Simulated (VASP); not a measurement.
NbAl4F3:

```
Al Nb F
1.0
     3.65016    0.00000    0.00000
     0.00000    3.65016    0.00000
     0.00000    0.00000   11.35077
Al Nb F
4 1 3
Direct
  0.00000 0.00000 0.03740
  0.00000 0.00000 0.69037
  0.00000 0.50000 0.48183
  0.50000 0.00000 0.48183
  0.50000 0.50000 0.65459
  0.00000 0.00000 0.18211
  0.00000 0.50000 0.00094
  0.50000 0.00000 0.00094
```

```yaml
Program: VASP 6.6.1
Task: relaxation of shape and atoms at fixed volume
Functional: PBE
Potentials_or_basis: VASP PAW PBE potentials, release 64 (Al, Nb_sv, F)
Cutoff: 600 eV
k_mesh: 8 × 8 × 4
Occupations: gaussian, width 0.1 eV
Spin: no spin polarisation
```

At the start: pressure 2.3 GPa; volume 18.90 Å³/atom.

Question: How do energy, volume and symmetry change on relaxing?

Answer: Over 12 steps the energy falls by 4.1 meV/atom; space group P4mm (No. 99, to 0.1 Å) before and after.

The path:
```
step  energy change (eV)  largest force (eV/Å)  pressure (GPa)  volume (Å³)
   1              0.0000                0.6549            2.35       151.23
   2             -0.0018                0.8906            1.24       151.23
   3             -0.0101                0.2665            1.76       151.23
   4             -0.0248                0.1172            1.10       151.23
   5             -0.0321                0.1002            0.17       151.23
   6             -0.0321                0.0915            0.22       151.23
   7             -0.0328                0.0658            0.11       151.23
   8             -0.0328                0.0576            0.12       151.23
   9             -0.0326                0.0884            0.16       151.23
  10             -0.0328                0.0256            0.13       151.23
  11             -0.0329                0.0177            0.13       151.23
  12             -0.0329                0.0065            0.13       151.23
```

Final structure:
```
Al Nb F
1.0
     3.68726    0.00000    0.00000
     0.00000    3.68726    0.00000
     0.00000    0.00000   11.12349
Al Nb F
4 1 3
Cartesian
  3.6873 0.0000 0.4010
  3.6873 0.0000 7.7026
  3.6873 1.8436 5.3313
  1.8436 0.0000 5.3313
  1.8436 1.8436 7.3124
  3.6873 0.0000 2.0683
  3.6873 1.8436 11.1213
  1.8436 0.0000 11.1213
```

Run time: the PBE cell relaxation behind this (8 atoms in its input) took 29 min (wall time) on one MPI rank of Intel Xeon Platinum 8488C (Sapphire Rapids). The command was `mpirun -np 1 vasp_std > vasp.out`. The host was shared with other jobs, which can slow a run.
